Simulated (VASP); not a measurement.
# TiC (Fm-3m) in VASP: single point with PBE

Aim: the single point of TiC with PBE.

Program: VASP 6.6.1. These are calculated values, not measurements. Logs are shortened: lines on timing, memory, paths and dates and some standing lists are left out, and cuts for length are marked.

### Step 1. The cell of the first run

It takes space group Fm-3m (No. 225, cubic). The conventional cell has a = 4.332 Å, b = 4.332 Å, c = 4.332 Å, α = 90.00°, β = 90.00°, γ = 90.00°. Ti (site symmetry m-3m) has 6 C at 2.17 Å within 2.9 Å. C (site symmetry m-3m) has 6 Ti at 2.17 Å within 2.9 Å.

### Step 2. Single point, PBE

Contents of INCAR:

```
SYSTEM = TiC
PREC = Accurate ; ENCUT = 600
EDIFF = 1E-6 ; ISMEAR = 1
SIGMA = 0.1 ; LREAL = .FALSE.
LASPH = .TRUE. ; NELM = 120
ALGO = Normal ; ISIF = 2
LWAVE = .FALSE. ; LCHARG = .FALSE.
GGA = PE ; NBANDS = 15
GGA_COMPAT = .FALSE.
```

Contents of KPOINTS:

```
regular mesh
0
G
  15 15 15
  0 0 0
```

Contents of POSCAR:

```
TiC
1.0
    0.0000000000      2.1661716125      2.1661716125
    2.1661716125      0.0000000000      2.1661716125
    2.1661716125      2.1661716125      0.0000000000
Ti C
1 1
Direct
    0.0000000000      0.0000000000      0.0000000000
    0.5000000000      0.5000000000      0.5000000000
```

Potentials or basis: VASP PAW PBE potentials, release 64 (Ti_sv, C).

Started as:

```sh
$ cat potpaw_PBE.64/Ti_sv/POTCAR potpaw_PBE.64/C/POTCAR > POTCAR
$ mpirun -np 1 vasp_std > vasp.out
```

OUTCAR:

```text
SYSTEM = TiC
   PREC = Accurate
   ENCUT = 600
   EDIFF = 1E-6
   ISMEAR = 1
   LREAL = .FALSE.
   LASPH = .TRUE.
   NELM = 120
   ISIF = 2
   GGA = PE

 ion  position               nearest neighbor table
   1  0.000  0.000  0.000-   2 2.17   2 2.17   2 2.17   2 2.17   2 2.17   2 2.17
   2  0.500  0.500  0.500-   1 2.17   1 2.17   1 2.17   1 2.17   1 2.17   1 2.17

  LATTYP: Found a face centered cubic cell.
 ALAT       =     4.3323432250

  Lattice vectors:

 A1 = (   0.0000000000,   2.1661716125,   2.1661716125)
 A2 = (   2.1661716125,   0.0000000000,   2.1661716125)
 A3 = (   2.1661716125,   2.1661716125,   0.0000000000)

Analysis of symmetry for initial positions (statically):
=====================================================================
 Subroutine PRICEL returns:
 Original cell was already a primitive cell.

 Routine SETGRP: Setting up the symmetry group for a
 face centered cubic supercell.

 Subroutine GETGRP returns: Found 48 space group operations
 (whereof 48 operations were pure point group operations)
 out of a pool of 48 trial point group operations.

The static configuration has the point symmetry O_h .

Analysis of symmetry for dynamics (positions and initial velocities):
=====================================================================
 Subroutine PRICEL returns:
 Original cell was already a primitive cell.

 Routine SETGRP: Setting up the symmetry group for a
 face centered cubic supercell.

 Subroutine GETGRP returns: Found 48 space group operations
 (whereof 48 operations were pure point group operations)
 out of a pool of 48 trial point group operations.

The dynamic configuration has the point symmetry O_h .

 Subroutine INISYM returns: Found 48 space group operations
 (whereof 48 operations are pure point group operations),
 and found     1 'primitive' translations

----------------------------------------------------------------------------------------

                                     Primitive cell

  volume of cell :      20.3287

  direct lattice vectors                    reciprocal lattice vectors
     0.000000000  2.166171612  2.166171612    -0.230821970  0.230821970  0.230821970
     2.166171612  0.000000000  2.166171612     0.230821970 -0.230821970  0.230821970
     2.166171612  2.166171612  0.000000000     0.230821970  0.230821970 -0.230821970

  length of vectors
     3.063429273  3.063429273  3.063429273     0.399795380  0.399795380  0.399795380

  position of ions in fractional coordinates (direct lattice)
     0.000000000  0.000000000  0.000000000
     0.500000000  0.500000000  0.500000000

  ion indices of the primitive-cell ions
   primitive index   ion index
                 1           1
                 2           2

[... 87 lines left out ...]
   EFERMI_NEDOS =   21; number of points for ismear=-14 and -15
   IALGO  =     38    algorithm
   IMIX   =      4    mixing-type and parameters
     AMIX     =   0.40;   BMIX     =  1.00
     AMIX_MAG =   1.60;   BMIX_MAG =  1.00
  volume/ion in A,a.u.               =      10.16        68.59
  Fermi-wavevector in a.u.,A,eV,Ry     =   1.511513  2.856346 31.084855  2.284672
  Thomas-Fermi vector in A             =   2.621560
   LORBIT       =      0    0 simple, 1 ext, 2 COOP (PROOUT), +10 PAW based schemes
   GGA     = PE    functional components
   LHFCALC =     F    Hartree Fock is set to
   AEXX    =    0.0000 exact exchange contribution
   IVDW    =     0    specifies the selected vdW correction
   LEPSILON=     F    determine dielectric tensor
   LRPA    =     F    only Hartree local field effects (RPA)
 non-spin polarized calculation
 Methfessel and Paxton  Order N= 1 SIGMA  =   0.10
  energy-cutoff  :      600.00
  volume of cell :       20.33
 maximum number of plane-waves:       692
   NGX = 13   NGY = 13   NGZ = 13

 number of electron      16.0000000 magnetization

 Free energy of the ion-electron system (eV)
  ---------------------------------------------------
  ext. energy  EPLUGINS =         0.00000000
  ---------------------------------------------------
  free energy    TOTEN  =       -18.70910612 eV

  energy without entropy =      -18.70875699  energy(sigma->0) =      -18.70898974

 E-fermi :   9.3903     XC(G=0): -12.6943

 val. band max:        9.3871702786   @ k =   0.3333   0.2667   0.0000
 cond. band min:       9.3935553645   @ k =   0.4000   0.3333   0.0000
 fundamental gap:      0.0063850859
 Fermi energy:         9.3902586923

 k-point     1 :       0.0000    0.0000    0.0000
  band No.  band energies     occupation
      1     -47.1844      2.00000
      2     -23.2094      2.00000
      3     -23.2094      2.00000
      4     -23.2094      2.00000
      5      -2.9887      2.00000
      6      10.0991     -0.00000
      7      10.0991     -0.00000
      8      10.0991     -0.00000
      9      11.0808     -0.00000
     10      11.0808     -0.00000
     11      11.0808     -0.00000
     12      11.1172     -0.00000
     13      11.1172     -0.00000
     14      19.8780      0.00000
[... 401 lines left out ...]
      2     -23.3458      2.00000
      3     -23.2507      2.00000
      4     -23.2453      2.00000
      5      -2.1633      2.00000
      6       7.2025      2.00000
      7       8.7162      2.00000
      8       8.9900      2.00000
      9       9.8346     -0.00000
     10      11.3283     -0.00000
     11      12.5072      0.00000
     12      12.8967      0.00000
     13      14.7125      0.00000
     14      21.3160      0.00000
     15      23.6481      0.00000

 [... further k-points ...]

------------------------ aborting loop because EDIFF is reached ----------------------------------------

  FORCE on cell =-STRESS in cart. coord.  units (eV):
  Direction    XX          YY          ZZ          XY          YZ          ZX
  --------------------------------------------------------------------------------------
  -------------------------------------------------------------------------------------
  Total        0.0221832      0.0221832      0.0221832      0.0000000      0.0000000     -0.0000000
  in kB        1.7483447      1.7483447      1.7483447      0.0000000      0.0000000     -0.0000000
  external PRESSURE =       1.7483447 kB  Pullay stress =       0.0000000 kB

 VOLUME and BASIS-vectors are now :
 -----------------------------------------------------------------------------
  energy-cutoff  :      600.00
  volume of cell :       20.33
      direct lattice vectors                 reciprocal lattice vectors
     0.000000000  2.166171612  2.166171612    -0.230821970  0.230821970  0.230821970
     2.166171612  0.000000000  2.166171612     0.230821970 -0.230821970  0.230821970
     2.166171612  2.166171612  0.000000000     0.230821970  0.230821970 -0.230821970

 POSITION                                       TOTAL-FORCE (eV/Angst)
 -----------------------------------------------------------------------------------
      0.00000      0.00000      0.00000        -0.000000     -0.000000      0.000000
      2.16617      2.16617      2.16617         0.000000      0.000000     -0.000000
 -----------------------------------------------------------------------------------
    total drift:                                0.000000     -0.000000     -0.000000

  FREE ENERGIE OF THE ION-ELECTRON SYSTEM (eV)
  ---------------------------------------------------
  free  energy   TOTEN  =       -18.7091061190 eV

  energy  without entropy=      -18.7087569916  energy(sigma->0) =      -18.70898974
```

Run time: 34 s. Hardware: 1 thread of Intel Xeon 8481C, shared host; peak memory 0.17 GiB.

What came out:

| Quantity | Value |
| --- | --- |
| Free energy | -18.7091 eV |
| Pressure | 0.2 GPa |
| Band gap on the k mesh | zero (bands 8 and 9 overlap by 1.10 eV) |

Levels at points of the mesh, in eV from the Fermi level:
| k point | band 4 | band 5 | band 6 | band 7 | band 8 | band 9 | band 10 | band 11 | band 12 | band 13 |
| --- | --- | --- | --- | --- | --- | --- | --- | --- | --- | --- |
| (0.00, 0.00, 0.00) | -32.60 | -12.38 | 0.71 | 0.71 | 0.71 | 1.69 | 1.69 | 1.69 | 1.73 | 1.73 |
